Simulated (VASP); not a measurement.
# HC8Cl in VASP: notebook

The runs below take HC8Cl through single point, with PBE+D3(BJ).

All numbers are computed with VASP 6.6.1; they aren't measurements. Logs are shortened: lines on timing, memory, paths and dates and some standing lists are left out, and cuts for length are marked.

**1. The cell of the first run**

The cell holds a slab with vacuum, 10 atoms: a = 4.931 Å, b = 4.931 Å, c = 18.000 Å, α = 90.00°, β = 90.00°, γ = 120.00°.

**2. Single point, PBE+D3(BJ)**

File INCAR:

```
PREC = Accurate
ENCUT = 520
EDIFF = 1E-6
ISMEAR = 0
SIGMA = 0.1
LREAL = F
LASPH = T
NELM = 120
ALGO = Normal
ISIF = 2
LWAVE = F
LCHARG = F
LDIPOL = T
IDIPOL = 3
DIPOL = 0.5 0.5 0.238
GGA = PE
IVDW = 12
NBANDS = 31
GGA_COMPAT = F
NELMDL = -8
```

File KPOINTS:

```
regular mesh
0
Gamma
  6 6 1
```

File POSCAR:

```
HC8Cl
1.0
    4.9314011751      0.0000000000      0.0000000000
   -2.4657005876      4.2707186939      0.0000000000
    0.0000000000      0.0000000000     18.0000000000
C Cl H
8 1 1
Direct
    0.1666666667      0.3333333333      0.2222222222
    0.1666666667      0.8333333333      0.2222222222
    0.6666666667      0.3333333333      0.2222222222
    0.6666666667      0.8333333333      0.2222222222
    0.3333333333      0.1666666667      0.2222222222
    0.3333333333      0.6666666667      0.2222222222
    0.8333333333      0.1666666667      0.2222222222
    0.8333333333      0.6666666667      0.2222222222
    0.0206635381      0.3333333333      0.3022222222
    0.3126697953      0.3333333333      0.3022222222
```

Potentials or basis: VASP PAW PBE potentials, release 64 (C, Cl, H).

The run is started by

```
$ cat potpaw_PBE.64/C/POTCAR potpaw_PBE.64/Cl/POTCAR potpaw_PBE.64/H/POTCAR > POTCAR
$ mpirun -np 1 vasp_std > vasp.out
```

OUTCAR:

```text
PREC = Accurate
   ENCUT = 520
   EDIFF = 1E-6
   ISMEAR = 0
   LREAL = F
   LASPH = T
   NELM = 120
   ISIF = 2
   GGA = PE
   IVDW = 12
   NELMDL = -8
 IVDW          = 12

 ion  position               nearest neighbor table
   1  0.167  0.333  0.222-   5 1.42   7 1.42   6 1.42   9 1.61
   2  0.167  0.833  0.222-   6 1.42   8 1.42   5 1.42
   3  0.667  0.333  0.222-   7 1.42   5 1.42   8 1.42   9 2.26
   4  0.667  0.833  0.222-   8 1.42   6 1.42   7 1.42
   5  0.333  0.167  0.222-   1 1.42   3 1.42   2 1.42
   6  0.333  0.667  0.222-   2 1.42   4 1.42   1 1.42   9 2.15
   7  0.833  0.167  0.222-   3 1.42   1 1.42   4 1.42   9 1.69
   8  0.833  0.667  0.222-   4 1.42   2 1.42   3 1.42
   9  0.021  0.333  0.302-  10 1.44   1 1.61   7 1.69   6 2.15   3 2.26
  10  0.313  0.333  0.302-   9 1.44

  LATTYP: Found a hexagonal cell.
 ALAT       =     4.9314011751
 C/A-ratio  =     3.6500782153

  Lattice vectors:

 A1 = (   4.9314011751,   0.0000000000,   0.0000000000)
 A2 = (  -2.4657005876,   4.2707186939,   0.0000000000)
 A3 = (   0.0000000000,   0.0000000000,  18.0000000000)

Analysis of symmetry for initial positions (statically):
=====================================================================
 Subroutine PRICEL returns:
 Original cell was already a primitive cell.

 Routine SETGRP: Setting up the symmetry group for a
 hexagonal supercell.

 Subroutine GETGRP returns: Found  1 space group operations
 (whereof  1 operations were pure point group operations)
 out of a pool of 24 trial point group operations.

The static configuration has the point symmetry C_1 .

Analysis of symmetry for dynamics (positions and initial velocities):
=====================================================================
 Subroutine PRICEL returns:
 Original cell was already a primitive cell.

 Routine SETGRP: Setting up the symmetry group for a
 hexagonal supercell.

 Subroutine GETGRP returns: Found  1 space group operations
 (whereof  1 operations were pure point group operations)
 out of a pool of 24 trial point group operations.

The dynamic configuration has the point symmetry C_1 .

 Subroutine INISYM returns: Found  1 space group operations
 (whereof  1 operations are pure point group operations),
 and found     1 'primitive' translations

----------------------------------------------------------------------------------------

                                     Primitive cell

  volume of cell :     379.0913

  direct lattice vectors                    reciprocal lattice vectors
     4.931401175  0.000000000  0.000000000     0.202782123  0.117076313  0.000000000
    -2.465700588  4.270718694  0.000000000     0.000000000  0.234152627  0.000000000
     0.000000000  0.000000000 18.000000000     0.000000000  0.000000000  0.055555556

  length of vectors
     4.931401175  4.931401175 18.000000000     0.234152627  0.234152627  0.055555556

  position of ions in fractional coordinates (direct lattice)
     0.166666667  0.333333333  0.222222222
     0.166666667  0.833333333  0.222222222
     0.666666667  0.333333333  0.222222222
     0.666666667  0.833333333  0.222222222
     0.333333333  0.166666667  0.222222222
     0.333333333  0.666666667  0.222222222
     0.833333333  0.166666667  0.222222222
     0.833333333  0.666666667  0.222222222
     0.020663538  0.333333333  0.302222222
     0.312669795  0.333333333  0.302222222

  ion indices of the primitive-cell ions
   primitive index   ion index
                 1           1
                 2           2
                 3           3
                 4           4
                 5           5
                 6           6
                 7           7
                 8           8
                 9           9
                10          10

----------------------------------------------------------------------------------------

 KPOINTS: regular mesh

Automatic generation of k-mesh.
 Grid dimensions read from file:
 generate k-points for:    6    6    1

 Generating k-lattice:

  Cartesian coordinates                     Fractional coordinates (reciprocal lattice)
     0.033797021  0.019512719  0.000000000     0.166666667 -0.000000000  0.000000000
     0.000000000  0.039025438  0.000000000     0.000000000  0.166666667  0.000000000
     0.000000000  0.000000000  0.055555556     0.000000000  0.000000000  1.000000000

  Length of vectors
     0.039025438  0.039025438  0.055555556

  Shift w.r.t. Gamma in fractional coordinates (k-lattice)
     0.000000000  0.000000000  0.000000000

 Subroutine IBZKPT returns following result:
 ===========================================

 Found     20 irreducible k-points:

 Following reciprocal coordinates:
            Coordinates               Weight
  0.000000  0.000000  0.000000      1.000000
  0.166667  0.000000  0.000000      2.000000
  0.000000  0.166667  0.000000      2.000000
 -0.166667  0.166667  0.000000      2.000000
  0.333333 -0.000000  0.000000      2.000000
  0.000000  0.333333  0.000000      2.000000
[... 12 lines left out ...]
  0.500000 -0.166667  0.000000      2.000000
  0.333333  0.333333  0.000000      2.000000
   k-points           NKPTS =     20   k-points in BZ     NKDIM =     20   number of bands    NBANDS=     31
   number of dos      NEDOS =    301   number of ions     NIONS =     10
   total plane-waves  NPLWV = 224000
   dimension x,y,z NGX =    40 NGY =   40 NGZ =  140
   dimension x,y,z NGXF=    80 NGYF=   80 NGZF=  280
   ions per type =               8   1   1
   NGX,Y,Z   is equivalent  to a cutoff of  13.48, 13.48, 12.93 a.u.
   NGXF,Y,Z  is equivalent  to a cutoff of  26.97, 26.97, 25.86 a.u.
 SYSTEM =  unknown system
   PREC   = accura    normal or accurate (medium, high low for compatibility)
   ISTART =      0    job   : 0-new  1-cont  2-samecut
   ICHARG =      2    charge: 1-file 2-atom 10-const
   ISPIN  =      1    spin polarized calculation?
   LNONCOLLINEAR =      F non collinear calculations
   LSORBIT =      F    spin-orbit coupling
   LASPH  =      T    aspherical Exc in radial PAW
   ENCUT  =  520.0 eV  38.22 Ry    6.18 a.u.   9.17  9.17 33.47*2*pi/ulx,y,z
   NELM   =    120;   NELMIN=  2; NELMDL= -8     # of ELM steps
   EDIFF  = 0.1E-05   stopping-criterion for ELM
   LREAL  =      F    real-space projection
[... 7 lines left out ...]
   TEBEG  =    0.0;   TEEND  =   0.0 temperature during run
   PSTRESS=    0.0 pullay stress
   NELECT =      40.0000    total number of electrons
   NUPDOWN=      -1.0000    fix difference up-down
   EMIN   =  10.00;   EMAX   =-10.00  energy-range for DOS
   EFERMI =   0.00;   METHOD = LEGACY
   ISMEAR =     0;   SIGMA  =   0.10  broadening in eV -4-tet -1-fermi 0-gaus
   EFERMI_NEDOS =   21; number of points for ismear=-14 and -15
   IALGO  =     38    algorithm
   IMIX   =      4    mixing-type and parameters
     AMIX     =   0.40;   BMIX     =  1.00
     AMIX_MAG =   1.60;   BMIX_MAG =  1.00
  volume/ion in A,a.u.               =      37.91       255.82
  Fermi-wavevector in a.u.,A,eV,Ry     =   0.773595  1.461882  8.142392  0.598449
  Thomas-Fermi vector in A             =   1.875472
   LORBIT       =      0    0 simple, 1 ext, 2 COOP (PROOUT), +10 PAW based schemes
   GGA     = PE    functional components
   LHFCALC =     F    Hartree Fock is set to
   AEXX    =    0.0000 exact exchange contribution
   IVDW    =    12    specifies the selected vdW correction
   LEPSILON=     F    determine dielectric tensor
   LRPA    =     F    only Hartree local field effects (RPA)
 non-spin polarized calculation
 Gauss-broadening in eV      SIGMA  =   0.10
  energy-cutoff  :      520.00
  volume of cell :      379.09
 maximum number of plane-waves:     10258
 NGX is ok and might be reduce to    40
   NGX = 19   NGY = 19   NGZ = 67

 dipolmoment           0.000000      0.000000      0.000002 electrons x Angstroem

 number of electron      39.9999997 magnetization

 dipolmoment           0.000000      0.000000     -0.066982 electrons x Angstroem

 Free energy of the ion-electron system (eV)
  ---------------------------------------------------
  ext. energy  EPLUGINS =         0.00000000
  ---------------------------------------------------
  free energy    TOTEN  =       -68.45036994 eV

  energy without entropy =      -68.45034311  energy(sigma->0) =      -68.45035652

 E-fermi :  -0.8819     XC(G=0):  -2.9581

 val. band max:       -1.1154735220   @ k =   0.1667   0.1667   0.0000
 cond. band min:      -0.6482376777   @ k =   0.1667   0.1667   0.0000
 fundamental gap:      0.4672358443
 Fermi energy:        -0.8819179458

 k-point     1 :       0.0000    0.0000    0.0000
  band No.  band energies     occupation
      1     -26.2132      2.00000
      2     -20.1257      2.00000
      3     -18.2026      2.00000
      4     -16.8529      2.00000
      5     -16.5483      2.00000
      6     -16.0984      2.00000
[... 23 lines left out ...]
     30       4.1934      0.00000
     31       4.5847      0.00000

 k-point     2 :       0.1667    0.0000    0.0000
  band No.  band energies     occupation
      1     -26.1823      2.00000
      2     -20.2935      2.00000
      3     -18.2981      2.00000
      4     -17.3859      2.00000
      5     -16.6148      2.00000
      6     -15.9518      2.00000
[... 23 lines left out ...]
     30       4.3799      0.00000
     31       4.8667      0.00000

 k-point     3 :       0.0000    0.1667    0.0000
  band No.  band energies     occupation
      1     -26.1868      2.00000
      2     -20.1802      2.00000
      3     -18.3581      2.00000
      4     -17.5945      2.00000
      5     -16.7996      2.00000
      6     -15.6291      2.00000
[... 567 lines left out ...]
     30       4.9179      0.00000
     31       5.0826      0.00000

 k-point    20 :       0.3333    0.3333    0.0000
  band No.  band energies     occupation
      1     -26.0788      2.00000
      2     -20.2846      2.00000
      3     -19.7728      2.00000
      4     -17.8148      2.00000
      5     -15.8882      2.00000
      6     -15.3041      2.00000
[... 23 lines left out ...]
     30       4.7344      0.00000
     31       4.8171      0.00000

------------------------ aborting loop because EDIFF is reached ----------------------------------------

 vacuum level on the upper side and lower side of the slab       (xc-potential included)        -0.428         0.143

 Edisp (eV)   -0.94181

 E8    (eV) :    -0.2962

  FORCE on cell =-STRESS in cart. coord.  units (eV):
  Direction    XX          YY          ZZ          XY          YZ          ZX
  --------------------------------------------------------------------------------------
  -------------------------------------------------------------------------------------
  Total      13.39886    11.37377    28.05682     4.33744    -1.34247     2.82878
  in kB      56.62846    48.06968   118.57829    18.33162    -5.67378    11.95545
  external pressure =       74.43 kB  Pullay stress =        0.00 kB

 VOLUME and BASIS-vectors are now :
 -----------------------------------------------------------------------------
  energy-cutoff  :      520.00
  volume of cell :      379.09
      direct lattice vectors                 reciprocal lattice vectors
     4.931401175  0.000000000  0.000000000     0.202782123  0.117076313  0.000000000
    -2.465700588  4.270718694  0.000000000     0.000000000  0.234152627  0.000000000
     0.000000000  0.000000000 18.000000000     0.000000000  0.000000000  0.055555556

 POSITION                                       TOTAL-FORCE (eV/Angst)
 -----------------------------------------------------------------------------------
      0.00000      1.42357      4.00000         2.104430      1.186170     -6.371030
     -1.23285      3.55893      4.00000        -0.324308     -0.425622     -0.756113
      2.46570      1.42357      4.00000        -1.379340      0.426628     -2.417565
      1.23285      3.55893      4.00000        -0.601891     -1.845662     -0.484248
      1.23285      0.71179      4.00000         2.140653     -0.625447      0.177089
     -0.00000      2.84715      4.00000         0.909228      4.605046     -3.368035
      3.69855      0.71179      4.00000        -5.245056     -3.340754     -5.769913
      2.46570      2.84715      4.00000         0.432813      0.951270     -0.554468
     -0.72000      1.42357      5.44000        -0.301489     -0.872355     16.282506
      0.72000      1.42357      5.44000         2.264960     -0.059275      3.261778
 -----------------------------------------------------------------------------------
    total drift:                                0.000039      0.000025      0.000851

  FREE ENERGIE OF THE ION-ELECTRON SYSTEM (eV)
  ---------------------------------------------------
  free  energy   TOTEN  =       -69.3921776624 eV

  energy  without entropy=      -69.3921508271  energy(sigma->0) =      -69.39216424

 vacuum level on the upper side and lower side of the slab         1.840         2.436
```

Wall time 13 min (1 thread of Intel Xeon 8259CL, shared host); peak memory 0.63 GiB.

Results:

- Free energy: -69.3922 eV
- Largest force: 16.309 eV/Å
- Band gap on the k mesh: 0.47 eV
- Dispersion energy per atom: -0.094 eV

Forces in eV/Å, atoms in the order of the input:
```
C    2.104  1.186 -6.371
C   -0.324 -0.426 -0.756
C   -1.379  0.427 -2.418
C   -0.602 -1.846 -0.484
C    2.141 -0.625  0.177
C    0.909  4.605 -3.368
C   -5.245 -3.341 -5.770
C    0.433  0.951 -0.554
Cl  -0.301 -0.872 16.283
H    2.265 -0.059  3.262
```

(Continued in part 2 of 2.)
